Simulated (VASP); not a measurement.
Input of a VASP 6.6.1 run:

Contents of INCAR:

```
PREC = Accurate
ENCUT = 500
EDIFF = 1E-6
ISMEAR = 0
SIGMA = 0.05
LREAL = False
LASPH = True
NELM = 120
ALGO = Normal
ISIF = 2
LWAVE = False
LCHARG = False
GGA = PE
NBANDS = 12
GGA_COMPAT = False
```

The input KPOINTS:

```
Automatic mesh
0
Gamma
  20 20 20
```

File POSCAR:

```
Cr
1.0
    0.0000000000      1.8106427997      1.8106427997
    1.8106427997      0.0000000000      1.8106427997
    1.8106427997      1.8106427997      0.0000000000
Cr
1
Direct
    0.0000000000      0.0000000000      0.0000000000
```

Potentials or basis: VASP PAW PBE potentials, release 64 (Cr_pv).

The run is started by

```sh
$ cat potpaw_PBE.64/Cr_pv/POTCAR > POTCAR
$ mpirun -np 1 vasp_std > vasp.out
```

Estimate the band gap on the k mesh.

zero (band 6 reaches 12.85 eV, above the bottom of band 7 at 9.92 eV).

What does it give for the pressure?

-0.6 GPa.

Caveat: the run has no spin polarisation. Spin polarisation is off, so any magnetic state and its effect on volume and gap are missing.

Timing: the PBE single point behind this needed 46 s of wall time on one MPI rank of Intel Xeon 8259CL. The host was shared with other jobs.
